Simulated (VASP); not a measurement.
# BiN in VASP: further runs, part 2 of 2

VASP 6.6.1. Earlier steps stand in the parts before.

## (3) Single point, PBEsol

Input file INCAR:

```
  PREC = Accurate
  ENCUT = 520
  EDIFF = 1E-7
  ISMEAR = 0
  SIGMA = 0.05
  LREAL = False
  LASPH = True
  NELM = 100
  ALGO = Normal
  ISIF = 2
  LWAVE = False
  LCHARG = False
  GGA = PS
  NBANDS = 28
```

Input file KPOINTS:

```
Automatic mesh
0
Gamma
  10 10 6
```

Input file POSCAR:

```
BiN
1.0
    3.4892826067      0.0000000000     -0.0348928261
   -1.7446413033      3.0218073784      0.0174464130
   -0.0635121580      0.0000000000      6.3512157958
Bi N
2 2
Direct
    0.0000000000      0.0000000000      0.0000000000
    0.0000000000      0.0000000000      0.5000000000
    0.3333333333      0.6666666667      0.2500000000
    0.6666666667      0.3333333333      0.7500000000
```

Potentials or basis: VASP PAW PBE potentials, release 64 (Bi_d, N).

On the command line:

```bash
$ cat potpaw_PBE.64/Bi_d/POTCAR potpaw_PBE.64/N/POTCAR > POTCAR
$ mpirun -np 1 vasp_std > vasp.out
```

OUTCAR:

```text
PREC = Accurate
   ENCUT = 520
   EDIFF = 1E-7
   ISMEAR = 0
   LREAL = False
   LASPH = True
   NELM = 100
   ISIF = 2
   GGA = PS

 ion  position               nearest neighbor table
   1  0.000  0.000  0.000-   3 2.54   4 2.54   3 2.57   4 2.57   4 2.59   3 2.59   2 3.18   2 3.18

   2  0.000  0.000  0.500-   4 2.54   3 2.54   4 2.57   3 2.57   3 2.59   4 2.59   1 3.18   1 3.18

   3  0.333  0.667  0.250-   1 2.54   2 2.54   1 2.57   2 2.57   2 2.59   1 2.59
   4  0.667  0.333  0.750-   1 2.54   2 2.54   1 2.57   2 2.57   2 2.59   1 2.59

  LATTYP: Found a base centered monoclinic cell.
 ALAT       =     3.4894570665
 B/A-ratio  =     1.7319642115
 C/A-ratio  =     1.8202067622
 COS(beta)  =    -0.0199980002

  Lattice vectors:

 A1 = (   1.7446413033,  -3.0218073784,  -0.0174464130)
 A2 = (   1.7446413034,   3.0218073784,  -0.0174464131)
 A3 = (  -0.0635121580,   0.0000000000,   6.3512157958)

Analysis of symmetry for initial positions (statically):
=====================================================================
 Subroutine PRICEL returns:
 Original cell was already a primitive cell.

 Routine SETGRP: Setting up the symmetry group for a
 base centered monoclinic supercell.

 Subroutine GETGRP returns: Found  4 space group operations
 (whereof  2 operations were pure point group operations)
 out of a pool of  4 trial point group operations.

The static configuration has the point symmetry S_2 .
 The point group associated with its full space group is C_2h.

Analysis of symmetry for dynamics (positions and initial velocities):
=====================================================================
 Subroutine PRICEL returns:
 Original cell was already a primitive cell.

 Routine SETGRP: Setting up the symmetry group for a
 base centered monoclinic supercell.

 Subroutine GETGRP returns: Found  4 space group operations
 (whereof  2 operations were pure point group operations)
 out of a pool of  4 trial point group operations.

The dynamic configuration has the point symmetry S_2 .
 The point group associated with its full space group is C_2h.

 Subroutine INISYM returns: Found  4 space group operations
 (whereof  2 operations are pure point group operations),
 and found     1 'primitive' translations

----------------------------------------------------------------------------------------

                                     Primitive cell

  volume of cell :      66.9601

  direct lattice vectors                    reciprocal lattice vectors
     3.489282607  0.000000000 -0.034892826     0.286620524  0.165463889  0.002866205
    -1.744641303  3.021807378  0.017446413     0.000000000  0.330927778  0.000000000
    -0.063512158  0.000000000  6.351215796     0.001574659  0.000000000  0.157465916

  length of vectors
     3.489457066  3.489326222  6.351533349     0.330965011  0.330927778  0.157473789

  position of ions in fractional coordinates (direct lattice)
     0.000000000  0.000000000  0.000000000
     0.000000000  0.000000000  0.500000000
     0.333333333  0.666666667  0.250000000
     0.666666667  0.333333333  0.750000000

  ion indices of the primitive-cell ions
   primitive index   ion index
                 1           1
                 2           2
                 3           3
                 4           4

----------------------------------------------------------------------------------------

 KPOINTS: Automatic mesh

Automatic generation of k-mesh.
 Grid dimensions read from file:
 generate k-points for:   10   10    6

 Generating k-lattice:

  Cartesian coordinates                     Fractional coordinates (reciprocal lattice)
     0.028662052  0.016546389  0.000286621     0.100000000 -0.000000000  0.000000000
     0.000000000  0.033092778  0.000000000     0.000000000  0.100000000  0.000000000
     0.000262443  0.000000000  0.026244319     0.000000000  0.000000000  0.166666667

  Length of vectors
     0.033096501  0.033092778  0.026245631

  Shift w.r.t. Gamma in fractional coordinates (k-lattice)
     0.000000000  0.000000000  0.000000000

 Subroutine IBZKPT returns following result:
 ===========================================

 Found    172 irreducible k-points:

 Following reciprocal coordinates:
            Coordinates               Weight
  0.000000  0.000000  0.000000      1.000000
  0.100000 -0.000000 -0.000000      4.000000
  0.200000 -0.000000 -0.000000      4.000000
  0.300000 -0.000000 -0.000000      4.000000
  0.400000 -0.000000 -0.000000      4.000000
  0.500000 -0.000000  0.000000      2.000000
[... 16 lines left out ...]
  0.000000  0.300000  0.000000      2.000000
  0.100000  0.300000 -0.000000      4.000000
 [... further k-points ...]
   k-points           NKPTS =    172   k-points in BZ     NKDIM =    172   number of bands    NBANDS=     28
   number of dos      NEDOS =    301   number of ions     NIONS =      4
   total plane-waves  NPLWV =  37632
   dimension x,y,z NGX =    28 NGY =   28 NGZ =   48
   dimension x,y,z NGXF=    56 NGYF=   56 NGZF=   96
   ions per type =               2   2
   NGX,Y,Z   is equivalent  to a cutoff of  13.34, 13.34, 12.56 a.u.
   NGXF,Y,Z  is equivalent  to a cutoff of  26.68, 26.68, 25.13 a.u.
 SYSTEM =  unknown system
   PREC   = accura    normal or accurate (medium, high low for compatibility)
   ISTART =      0    job   : 0-new  1-cont  2-samecut
   ICHARG =      2    charge: 1-file 2-atom 10-const
   ISPIN  =      1    spin polarized calculation?
   LNONCOLLINEAR =      F non collinear calculations
   LSORBIT =      F    spin-orbit coupling
   LASPH  =      T    aspherical Exc in radial PAW
   ENCUT  =  520.0 eV  38.22 Ry    6.18 a.u.   6.49  6.49 11.81*2*pi/ulx,y,z
   NELM   =    100;   NELMIN=  2; NELMDL= -5     # of ELM steps
   EDIFF  = 0.1E-06   stopping-criterion for ELM
   LREAL  =      F    real-space projection
   EDIFFG = 0.1E-05   stopping-criterion for IOM
   NSW    =      0    number of steps for IOM
   IBRION =     -1    ionic relax: 0-MD 1-quasi-New 2-CG
   NFREE  =      0    steps in history (QN), initial steepest desc. (CG)
   ISIF   =      2    stress and relaxation
   ISYM   =      2    0-nonsym 1-usesym 2-fastsym
   POTIM  = 0.5000    time-step for ionic-motion
   TEBEG  =    0.0;   TEEND  =   0.0 temperature during run
   PSTRESS=    0.0 pullay stress
   NELECT =      40.0000    total number of electrons
   NUPDOWN=      -1.0000    fix difference up-down
   EMIN   =  10.00;   EMAX   =-10.00  energy-range for DOS
   EFERMI =   0.00;   METHOD = LEGACY
   ISMEAR =     0;   SIGMA  =   0.05  broadening in eV -4-tet -1-fermi 0-gaus
   EFERMI_NEDOS =   21; number of points for ismear=-14 and -15
   IALGO  =     38    algorithm
   IMIX   =      4    mixing-type and parameters
     AMIX     =   0.40;   BMIX     =  1.00
     AMIX_MAG =   1.60;   BMIX_MAG =  1.00
  volume/ion in A,a.u.               =      16.74       112.97
  Fermi-wavevector in a.u.,A,eV,Ry     =   1.378762  2.605483 25.864475  1.900985
  Thomas-Fermi vector in A             =   2.503794
   LORBIT       =      0    0 simple, 1 ext, 2 COOP (PROOUT), +10 PAW based schemes
   GGA     = PS    functional components
   LHFCALC =     F    Hartree Fock is set to
   AEXX    =    0.0000 exact exchange contribution
   IVDW    =     0    specifies the selected vdW correction
   LEPSILON=     F    determine dielectric tensor
   LRPA    =     F    only Hartree local field effects (RPA)
 non-spin polarized calculation
 Gauss-broadening in eV      SIGMA  =   0.05
  energy-cutoff  :      520.00
  volume of cell :       66.96
 maximum number of plane-waves:      1831
 NGX is ok and might be reduce to    28
   NGX = 13   NGY = 13   NGZ = 23

 number of electron      40.0000008 magnetization

 Free energy of the ion-electron system (eV)
  ---------------------------------------------------
  ext. energy  EPLUGINS =         0.00000000
  ---------------------------------------------------
  free energy    TOTEN  =       -22.48501347 eV

  energy without entropy =      -22.48335757  energy(sigma->0) =      -22.48418552

 E-fermi :   8.9111     XC(G=0): -11.4857

 val. band max:        8.8673306398   @ k =   0.5000  -0.0000   0.1667
 cond. band min:       8.9138573561   @ k =  -0.0000   0.4000   0.1667
 fundamental gap:      0.0465267163
 Fermi energy:         8.9111196404

 k-point     1 :       0.0000    0.0000    0.0000
  band No.  band energies     occupation
      1     -14.5374      2.00000
      2     -14.3379      2.00000
      3     -14.3378      2.00000
      4     -14.3181      2.00000
      5     -14.3180      2.00000
      6     -14.2713      2.00000
[... 20 lines left out ...]
     27      16.1882      0.00000
[... 691 lines left out ...]
      6     -14.2186      2.00000
[... 20 lines left out ...]
     27      15.3975      0.00000
     28      19.0925      0.00000

 [... further k-points ...]
[... 5 lines left out ...]
  --------------------------------------------------------------------------------------
  -------------------------------------------------------------------------------------
  Total        0.0466462      0.0055626      0.0468722      0.0000000     -0.0000000      0.3267663
  in kB        1.1161182      0.1330993      1.1215264      0.0000000     -0.0000000      7.8186447
  external PRESSURE =       0.7902480 kB  Pullay stress =       0.0000000 kB

 VOLUME and BASIS-vectors are now :
 -----------------------------------------------------------------------------
  energy-cutoff  :      520.00
  volume of cell :       66.96
      direct lattice vectors                 reciprocal lattice vectors
     3.489282607  0.000000000 -0.034892826     0.286620524  0.165463889  0.002866205
    -1.744641303  3.021807378  0.017446413     0.000000000  0.330927778  0.000000000
    -0.063512158  0.000000000  6.351215796     0.001574659  0.000000000  0.157465916

 POSITION                                       TOTAL-FORCE (eV/Angst)
 -----------------------------------------------------------------------------------
      0.00000      0.00000      0.00000         0.000000      0.000000     -0.000000
     -0.03176      0.00000      3.17561         0.000000      0.000000     -0.000000
     -0.01588      2.01454      1.58780        -0.000000     -0.007060      0.000000
      1.69701      1.00727      4.74597         0.000000      0.007060     -0.000000
 -----------------------------------------------------------------------------------
    total drift:                               -0.000000     -0.000000      0.000000

  FREE ENERGIE OF THE ION-ELECTRON SYSTEM (eV)
  ---------------------------------------------------
  free  energy   TOTEN  =       -22.4850134732 eV

  energy  without entropy=      -22.4833575735  energy(sigma->0) =      -22.48418552
```

stdout:

```text
POSCAR found type information on POSCAR BiN
 POSCAR found :  2 types and       4 ions
 scaLAPACK will be used
 -----------------------------------------------------------------------------
|                                                                             |
|                                                                             |
|     You enforced a specific xc type in the INCAR file but a different       |
|     I HOPE YOU KNOW WHAT YOU ARE DOING!                                     |
|                                                                             |
 -----------------------------------------------------------------------------

 LDA part: xc-table for (Slater+PW92), standard interpolation
 POSCAR, INCAR and KPOINTS ok, starting setup
 FFT: planning ... GRIDC
 FFT: planning ... GRID_SOFT
 FFT: planning ... GRID
 WAVECAR not read
 entering main loop
```

It took 2 min on 1 thread of Intel Xeon 6975P-C (Granite Rapids), shared host; peak memory 0.37 GiB.

Results:

- Free energy: -22.4850 eV
- Pressure: 0.1 GPa
- Largest force: 0.007 eV/Å
- Band gap on the k mesh: zero (band 20 reaches 9.46 eV, above the bottom of band 21 at 8.38 eV)

Forces in eV/Å, atoms in the order of the input:
```
Bi   0.000  0.000  0.000
Bi   0.000  0.000  0.000
N    0.000 -0.007  0.000
N    0.000  0.007  0.000
```

Levels at points of the mesh, in eV from the Fermi level:
| k point | band 16 | band 17 | band 18 | band 19 | band 20 | band 21 | band 22 | band 23 | band 24 | band 25 |
| --- | --- | --- | --- | --- | --- | --- | --- | --- | --- | --- |
| (0.00, 0.00, 0.00) | -2.05 | -2.05 | -1.39 | -1.39 | -0.87 | 1.10 | 4.23 | 4.23 | 5.18 | 5.18 |
| (0.50, 0.00, 0.00) | -5.92 | -3.70 | -1.60 | -1.45 | -1.05 | -0.53 | 2.34 | 2.51 | 3.83 | 5.54 |
| (0.00, 0.50, 0.00) | -5.92 | -3.69 | -1.62 | -1.43 | -1.06 | -0.53 | 2.34 | 2.51 | 3.83 | 5.54 |
| (0.00, 0.00, 0.50) | -1.81 | -1.75 | -1.75 | -1.67 | -1.67 | 2.71 | 2.71 | 4.48 | 4.48 | 4.63 |
| (0.50, 0.00, 0.50) | -4.49 | -3.22 | -3.08 | -2.87 | -2.85 | 2.44 | 2.51 | 3.09 | 3.23 | 4.20 |
| (0.00, 0.50, 0.50) | -4.52 | -3.17 | -3.17 | -2.84 | -2.84 | 2.46 | 2.46 | 3.15 | 3.15 | 4.24 |

Caveat: the PAW data sets were made with another functional, which shifts forces and pressure a little; spin-orbit coupling is left out, which moves the levels of the heavy elements.

## (4) Single point, PBEsol (volume scaled by 0.980)

Input file INCAR:

```
ALGO = Normal ; EDIFF = 1E-7
ENCUT = 520 ; GGA = PS
ISIF = 2 ; ISMEAR = 0
LASPH = True ; LCHARG = True
LELF = True ; LREAL = False
LVHAR = True ; LWAVE = False
NBANDS = 28 ; NELM = 100
PREC = Accurate ; SIGMA = 0.05
```

Input file KPOINTS:

```
k-points
0
Gamma
  10 10 6
```

Input file POSCAR:

```
BiN
1.0
    3.4584118927      0.0000000000      0.0000000000
   -1.7292059464      2.9950725559      0.0000000000
    0.0000000000      0.0000000000      6.3358050245
Bi N
2 2
Direct
    0.0000000000      0.0000000000      0.0000000000
    0.0000000000      0.0000000000      0.5000000000
    0.3333333333      0.6666666667      0.2500000000
    0.6666666667      0.3333333333      0.7500000000
```

On the command line:

```bash
$ cat potpaw_PBE.64/Bi_d/POTCAR potpaw_PBE.64/N/POTCAR > POTCAR
$ mpirun -np 1 vasp_std > vasp.out
```

It took 42 s on 1 thread of Intel Xeon 6975P-C (Granite Rapids), shared host; peak memory 0.23 GiB.

The run converged. Its results:

| Quantity | Value |
| --- | --- |
| Free energy | -22.4762 eV |
| Pressure | 2.6 GPa |
| Band gap on the k mesh | zero (band 20 reaches 9.79 eV, above the bottom of band 21 at 8.67 eV) |

Levels at points of the mesh, in eV from the Fermi level:
| k point | band 17 | band 18 | band 19 | band 20 | band 21 | band 22 | band 23 | band 24 |
| --- | --- | --- | --- | --- | --- | --- | --- | --- |
| (0.00, 0.00, 0.00) | -2.10 | -1.43 | -1.43 | -0.80 | 1.16 | 4.36 | 4.36 | 5.34 |
| (0.50, 0.00, 0.00) | -3.77 | -1.65 | -1.50 | -1.07 | -0.54 | 2.38 | 2.46 | 3.88 |
| (0.00, 0.00, 0.50) | -1.76 | -1.76 | -1.76 | -1.76 | 2.76 | 2.76 | 4.70 | 4.70 |
| (0.50, 0.00, 0.50) | -3.24 | -3.24 | -2.93 | -2.93 | 2.49 | 2.49 | 3.20 | 3.20 |

Caveat: the PAW data sets were made with another functional, which shifts forces and pressure a little; spin-orbit coupling is left out, which moves the levels of the heavy elements.

## (5) The runs side by side

```tsv
cell	gap on the mesh (eV)	pressure (GPa)
a = 3.489, b = 3.489, c = 6.351 Å, angles 90.0, 90.0, 120.0°, 4 atoms	none	0.0
a = 3.489, b = 3.489, c = 6.352 Å, angles 89.4, 91.1, 120.0°, 4 atoms	none	0.1
a = 3.458, b = 3.458, c = 6.336 Å, angles 90.0, 90.0, 120.0°, 4 atoms	none	2.6
```

Alike in all rows: task single point; level PBEsol; potentials or basis VASP PAW PBE potentials, release 64 (Bi_d, N); no spin polarisation; k mesh 10 × 10 × 6; cutoff (eV) 520; smearing gaussian 0.05 eV.

Caveats: the PAW data sets were made with another functional, which shifts forces and pressure a little; spin-orbit coupling is left out, which moves the levels of the heavy elements.

Absolute energies hang on the potentials; compare differences alone.
